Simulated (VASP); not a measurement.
# Nd4O (P1) in VASP: relaxation of cell and atoms with PBE

Aim: the relaxation of cell and atoms of Nd4O with PBE.

All numbers are computed with VASP 6.6.1; they aren't measurements. Logs are shortened: lines on timing, memory, paths and dates and some standing lists are left out, and cuts for length are marked.

**1. The cell of the first run**

The typed cell holds 10 atoms: a = 5.140 Å, b = 5.174 Å, c = 10.306 Å, α = 88.00°, β = 91.51°, γ = 87.16°.

**2. Relaxation of cell and atoms, PBE**

Contents of INCAR:

```
ALGO = Normal ; EDIFF = 1E-7
EDIFFG = -0.025 ; ENCUT = 600
GGA = PE ; GGA_COMPAT = F
IBRION = 2 ; ISIF = 3
ISMEAR = 0 ; LASPH = T
LCHARG = F ; LMAXMIX = 6
LREAL = F ; LWAVE = F
NELM = 200 ; NELMIN = 4
NSW = 80 ; PREC = Accurate
SIGMA = 0.2
```

Contents of KPOINTS:

```
k-points
0
Gamma
  4 4 2
```

Contents of POSCAR:

```
Nd4O
1.0
   -5.1383135150      0.0687616435     -0.1286153497
   -0.1286153497     -0.0910830124     -5.1720279545
    0.1375232869    -10.3030272932     -0.1821660248
Nd O
8 2
Direct
   -0.0313766271      0.4715154104      0.7578421239
    0.0245664833      0.5014272207      0.2551081067
    0.5062855863      0.4931612364      1.0082424156
    0.5261829295      0.5140152278      0.5103156826
    0.5077404603      0.0016888097      0.7196620493
    0.4986116967      0.0277102747      0.2650743157
    0.9982446253      1.0216631314      1.0043305585
    0.9850224485      0.9886345731      0.5014002993
    0.4807921576      0.4908903475      0.7363626879
    0.5039302397      0.4892937683      0.2416617606
```

Potentials or basis: VASP PAW PBE potentials, release 64 (Nd_3, O), 4f in core.

Started as:

```sh
$ cat potpaw_PBE.64/Nd_3/POTCAR potpaw_PBE.64/O/POTCAR > POTCAR
$ mpirun -np 1 vasp_std > vasp.out
```

OUTCAR:

```text
EDIFF = 1E-7
   EDIFFG = -0.025
   ENCUT = 600
   GGA = PE
   IBRION = 2
   ISIF = 3
   ISMEAR = 0
   LASPH = T
   LREAL = F
   NELM = 200
   NELMIN = 4
   NSW = 80
   PREC = Accurate

 ion  position               nearest neighbor table
   1  0.969  0.472  0.758-   9 2.51   9 2.65   4 3.37   7 3.38   5 3.50   5 3.54   3 3.55   5 3.63
                             8 3.70   8 3.70   3 3.74
   2  0.025  0.501  0.255-  10 2.47  10 2.68   6 3.37   3 3.60   8 3.62   3 3.64   4 3.64   8 3.64
                             7 3.65   7 3.66   4 3.72   6 3.74   6 3.75   6 3.75
   3  0.506  0.493  0.008-  10 2.41   9 2.80   7 3.43   6 3.52   1 3.55   2 3.60   2 3.64   7 3.66
                             7 3.68   1 3.74
   4  0.526  0.514  0.510-   9 2.35  10 2.78   5 3.37   1 3.37   5 3.38   8 3.49   8 3.51   6 3.60
                             8 3.62   6 3.63   2 3.64   2 3.72
   5  0.508  0.002  0.720-   9 2.54   9 2.65   4 3.37   8 3.37   4 3.38   8 3.46   1 3.50   1 3.54
                             1 3.63
   6  0.499  0.028  0.265-  10 2.39  10 2.80   2 3.37   8 3.44   3 3.52   4 3.60   4 3.63   8 3.65
                             7 3.67   2 3.74   2 3.75   2 3.75   7 3.77
   7  0.998  0.022  0.004-   1 3.38   3 3.43   2 3.65   2 3.66   3 3.66   6 3.67   3 3.68   6 3.77

   8  0.985  0.989  0.501-   5 3.37   6 3.44   5 3.46   4 3.49   4 3.51   4 3.62   2 3.62   2 3.64
                             6 3.65   1 3.70   1 3.70
   9  0.481  0.491  0.736-   4 2.35   1 2.51   5 2.54   5 2.65   1 2.65   3 2.80
  10  0.504  0.489  0.242-   6 2.39   3 2.41   2 2.47   2 2.68   4 2.78   6 2.80

  LATTYP: Found a triclinic cell.
 ALAT       =     7.1104596704
 B/A-ratio  =     0.7277206855
 C/A-ratio  =     1.6365520413
 COS(alpha) =     0.0090197505
 COS(beta)  =     0.3427323236
 COS(gamma) =     0.6918491683

  Lattice vectors:

 A1 = (  -5.0096981653,   0.1598446559,   5.0434126048)
 A2 = (   0.1286153497,   0.0910830124,   5.1720279545)
 A3 = (  -5.2758368019,  10.3717889367,   0.0535506751)

Analysis of symmetry for initial positions (statically):
=====================================================================
 Subroutine PRICEL returns:
 Original cell was already a primitive cell.

 Routine SETGRP: Setting up the symmetry group for a
 triclinic supercell.

 Subroutine GETGRP returns: Found  1 space group operations
 (whereof  1 operations were pure point group operations)
 out of a pool of  2 trial point group operations.

The static configuration has the point symmetry C_1 .

Analysis of symmetry for dynamics (positions and initial velocities):
=====================================================================
 Subroutine PRICEL returns:
 Original cell was already a primitive cell.

 Routine SETGRP: Setting up the symmetry group for a
 triclinic supercell.

 Subroutine GETGRP returns: Found  1 space group operations
 (whereof  1 operations were pure point group operations)
 out of a pool of  2 trial point group operations.

The dynamic configuration has the point symmetry C_1 .

 Subroutine INISYM returns: Found  1 space group operations
 (whereof  1 operations are pure point group operations),
 and found     1 'primitive' translations

----------------------------------------------------------------------------------------

                                     Primitive cell

  volume of cell :     273.5003

  direct lattice vectors                    reciprocal lattice vectors
    -5.138313515  0.068761643 -0.128615350    -0.194774755 -0.002686299  0.004890867
    -0.128615350 -0.091083012 -5.172027954     0.004890867  0.003487067 -0.193530789
     0.137523287-10.303027293 -0.182166025    -0.001343150 -0.097107607  0.001743533

  length of vectors
     5.140382851  5.174428585 10.305555226     0.194854669  0.193623983  0.097132545

  position of ions in fractional coordinates (direct lattice)
     0.968623373  0.471515410  0.757842124
     0.024566483  0.501427221  0.255108107
     0.506285586  0.493161236  0.008242416
     0.526182930  0.514015228  0.510315683
     0.507740460  0.001688810  0.719662049
     0.498611697  0.027710275  0.265074316
     0.998244625  0.021663131  0.004330559
     0.985022448  0.988634573  0.501400299
     0.480792158  0.490890347  0.736362688
     0.503930240  0.489293768  0.241661761

  ion indices of the primitive-cell ions
   primitive index   ion index
[... 25 lines left out ...]

  Length of vectors
     0.048713667  0.048405996  0.048566273

  Shift w.r.t. Gamma in fractional coordinates (k-lattice)
     0.000000000  0.000000000  0.000000000

 Subroutine IBZKPT returns following result:
 ===========================================

 Found     20 irreducible k-points:

 Following reciprocal coordinates:
            Coordinates               Weight
  0.000000  0.000000  0.000000      1.000000
  0.250000 -0.000000  0.000000      2.000000
  0.500000 -0.000000  0.000000      1.000000
  0.000000  0.250000  0.000000      2.000000
  0.250000  0.250000  0.000000      2.000000
  0.500000  0.250000  0.000000      2.000000
[... 12 lines left out ...]
  0.250000  0.500000  0.500000      2.000000
  0.500000  0.500000  0.500000      1.000000
   k-points           NKPTS =     20   k-points in BZ     NKDIM =     20   number of bands    NBANDS=     60
   number of dos      NEDOS =    301   number of ions     NIONS =     10
   total plane-waves  NPLWV = 148176
   dimension x,y,z NGX =    42 NGY =   42 NGZ =   84
   dimension x,y,z NGXF=    84 NGYF=   84 NGZF=  168
   ions per type =               8   2
   NGX,Y,Z   is equivalent  to a cutoff of  13.58, 13.49, 13.55 a.u.
   NGXF,Y,Z  is equivalent  to a cutoff of  27.17, 26.99, 27.10 a.u.
 SYSTEM =  unknown system
   PREC   = accura    normal or accurate (medium, high low for compatibility)
   ISTART =      0    job   : 0-new  1-cont  2-samecut
   ICHARG =      2    charge: 1-file 2-atom 10-const
   ISPIN  =      1    spin polarized calculation?
   LNONCOLLINEAR =      F non collinear calculations
   LSORBIT =      F    spin-orbit coupling
   LASPH  =      T    aspherical Exc in radial PAW
   ENCUT  =  600.0 eV  44.10 Ry    6.64 a.u.  10.27 10.33 20.58*2*pi/ulx,y,z
   NELM   =    200;   NELMIN=  4; NELMDL= -5     # of ELM steps
   EDIFF  = 0.1E-06   stopping-criterion for ELM
   LREAL  =      F    real-space projection
   EDIFFG = -.3E-01   stopping-criterion for IOM
   NSW    =     80    number of steps for IOM
   IBRION =      2    ionic relax: 0-MD 1-quasi-New 2-CG
   NFREE  =      1    steps in history (QN), initial steepest desc. (CG)
   ISIF   =      3    stress and relaxation
   ISYM   =      2    0-nonsym 1-usesym 2-fastsym
   POTIM  = 0.5000    time-step for ionic-motion
   TEBEG  =    0.0;   TEEND  =   0.0 temperature during run
   PSTRESS=    0.0 pullay stress
   NELECT =     100.0000    total number of electrons
   NUPDOWN=      -1.0000    fix difference up-down
   EMIN   =  10.00;   EMAX   =-10.00  energy-range for DOS
   EFERMI =   0.00;   METHOD = LEGACY
   ISMEAR =     0;   SIGMA  =   0.20  broadening in eV -4-tet -1-fermi 0-gaus
   EFERMI_NEDOS =   21; number of points for ismear=-14 and -15
   IALGO  =     38    algorithm
   IMIX   =      4    mixing-type and parameters
     AMIX     =   0.40;   BMIX     =  1.00
     AMIX_MAG =   1.60;   BMIX_MAG =  1.00
  volume/ion in A,a.u.               =      27.35       184.57
  Fermi-wavevector in a.u.,A,eV,Ry     =   1.170637  2.212183 18.645300  1.370391
  Thomas-Fermi vector in A             =   2.307093
   LORBIT       =      0    0 simple, 1 ext, 2 COOP (PROOUT), +10 PAW based schemes
   GGA     = PE    functional components
   LHFCALC =     F    Hartree Fock is set to
   AEXX    =    0.0000 exact exchange contribution
   IVDW    =     0    specifies the selected vdW correction
   LEPSILON=     F    determine dielectric tensor
   LRPA    =     F    only Hartree local field effects (RPA)
 conjugate gradient relaxation of ions
 non-spin polarized calculation
 Gauss-broadening in eV      SIGMA  =   0.20
  energy-cutoff  :      600.00
  volume of cell :      273.50
 maximum number of plane-waves:      9160
 NGX is ok and might be reduce to    42
   NGX = 21   NGY = 21   NGZ = 41

--------------------------------------- Ionic step        1  -------------------------------------------

 number of electron     100.0000003 magnetization

 Free energy of the ion-electron system (eV)
  ---------------------------------------------------
  ext. energy  EPLUGINS =         0.00000000
  ---------------------------------------------------
  free energy    TOTEN  =       -57.68805269 eV

  energy without entropy =      -57.50299589  energy(sigma->0) =      -57.59552429

------------------------ aborting loop because EDIFF is reached ----------------------------------------

  FORCE on cell =-STRESS in cart. coord.  units (eV):
  Direction    XX          YY          ZZ          XY          YZ          ZX
  --------------------------------------------------------------------------------------
  -------------------------------------------------------------------------------------
  Total        0.3460286      1.1981817      0.9668352      1.4468684     -2.1470117     -2.7757965
  in kB        2.0270514      7.0190035      5.6637651      8.4758219    -12.5772932    -16.2607437
  external PRESSURE =       4.9032733 kB  Pullay stress =       0.0000000 kB
[... 75 lines left out ...]
--------------------------------------- Ionic step        3  -------------------------------------------

 number of electron     100.0000000 magnetization

 E-fermi :   3.7767     XC(G=0):  -9.9527

 val. band max:        3.7764377081   @ k =   0.5000  -0.0000   0.5000
 cond. band min:       3.7798270953   @ k =   0.2500   0.5000   0.0000
 fundamental gap:      0.0033893872
 Fermi energy:         3.7766509722

 k-point     1 :       0.0000    0.0000    0.0000
  band No.  band energies     occupation
      1     -34.2228      2.00000
      2     -34.1623      2.00000
      3     -34.1350      2.00000
      4     -34.0894      2.00000
      5     -34.0418      2.00000
      6     -34.0301      2.00000
[... 1286 lines left out ...]
  FREE ENERGIE OF THE ION-ELECTRON SYSTEM (eV)
  ---------------------------------------------------
  free  energy   TOTEN  =       -58.3210452422 eV

  energy  without entropy=      -58.1100009900  energy(sigma->0) =      -58.21552312

[... ionic steps 4 to 11 ...]

--------------------------------------- Ionic step       12  -------------------------------------------

 number of electron      99.9999995 magnetization

------------------------ aborting loop because EDIFF is reached ----------------------------------------
[... 83 lines left out ...]
--------------------------------------- Ionic step       14  -------------------------------------------

 number of electron      99.9999985 magnetization

 Free energy of the ion-electron system (eV)
  ---------------------------------------------------
  ext. energy  EPLUGINS =         0.00000000
  ---------------------------------------------------
  free energy    TOTEN  =       -58.55735545 eV

  energy without entropy =      -58.34868330  energy(sigma->0) =      -58.45301938

 E-fermi :   4.0113     XC(G=0): -10.1399

 val. band max:        4.0034808805   @ k =   0.0000   0.5000   0.5000
 cond. band min:       4.1453925273   @ k =   0.5000  -0.0000   0.5000
 fundamental gap:      0.1419116468
 Fermi energy:         4.0113457485

 k-point     1 :       0.0000    0.0000    0.0000
  band No.  band energies     occupation
      1     -33.8857      2.00000
      2     -33.8178      2.00000
      3     -33.7742      2.00000
      4     -33.7167      2.00000
      5     -33.7157      2.00000
      6     -33.7141      2.00000
[... 1286 lines left out ...]
  FREE ENERGIE OF THE ION-ELECTRON SYSTEM (eV)
  ---------------------------------------------------
  free  energy   TOTEN  =       -58.5573554496 eV

  energy  without entropy=      -58.3486833007  energy(sigma->0) =      -58.45301938

 reached required accuracy - stopping structural energy minimisation
```

Run time: 44 min. Hardware: 1 thread of Intel Xeon 6975P-C (Granite Rapids), shared host; peak memory 0.62 GiB.

What came out:

```yaml
Free_energy: -58.5574 eV
Relaxed_volume: 26.97 Å³/atom
Relaxed_cell: a = 5.126 Å, b = 5.129 Å, c = 10.257 Å, α = 89.98°, β = 90.01°, γ = 89.98°
Space_group_after_relaxing_to_0.1_Å: Pm-3m (No. 221)
Energy_gained_by_relaxing: 86.9 meV/atom
Ionic_steps: 14
Pressure_after_relaxing: -0.1 GPa
Largest_force_after_relaxing: 0.022 eV/Å
Band_gap_on_the_k_mesh: zero (bands 50 and 51 overlap by 1.73 eV)
```

Forces on the atoms (eV/Å):
```
Nd  -0.015 -0.008 -0.008
Nd   0.016  0.000  0.011
Nd  -0.002  0.002 -0.010
Nd   0.000  0.008  0.003
Nd  -0.003  0.013 -0.001
Nd   0.006 -0.017  0.013
Nd   0.002 -0.006  0.003
Nd  -0.005  0.002 -0.008
O   -0.011  0.012 -0.008
O    0.012 -0.008  0.006
```

The path:
```
step  energy change (eV)  largest force (eV/Å)  pressure (GPa)  volume (Å³)
   1              0.0000                1.4442            0.49       273.50
   2             -0.4126                1.0537           -0.78       276.73
   3             -0.6330                0.5472           -2.06       281.39
   4             -0.7698                0.3140            1.04       264.70
   5             -0.7759                0.3424            0.46       267.42
   6             -0.8335                0.2401            0.27       268.19
   7             -0.8468                0.1758            0.15       268.74
   8             -0.8588                0.1182           -0.18       270.28
   9             -0.8615                0.0793           -0.41       271.44
  10             -0.8660                0.0552            0.18       268.46
  11             -0.8664                0.0588            0.05       269.14
  12             -0.8677                0.0456            0.04       269.15
  13             -0.8687                0.0292            0.04       269.16
  14             -0.8693                0.0218           -0.06       269.68
```

Final structure:
```
Nd O
1.0
    -5.12628    0.00087   -0.00196
     0.00018   -0.00084   -5.12905
    -0.00067  -10.25662   -0.00255
Nd O
8 2
Cartesian
  -5.1202 -7.6902 -2.5638
  -0.0068 -2.5647 -2.5705
  -2.5629 -0.0001 -2.5635
  -2.5631 -5.1300 -2.5672
  -2.5588 -7.6971 -5.1288
  -2.5686 -2.5589 -0.0069
  -0.0012 -10.2548 -0.0030
  -5.1253 -5.1292 -5.1309
  -2.5565 -7.6955 -2.5622
  -2.5705 -2.5623 -2.5711
```

Caveat: spin-orbit coupling is left out, which moves the levels of the heavy elements; the 4f electrons are frozen in the core, so they carry no moment and show no levels; the run has no spin polarisation.

The gap in the log of VASP goes by the Fermi energy; the results here count the filled bands.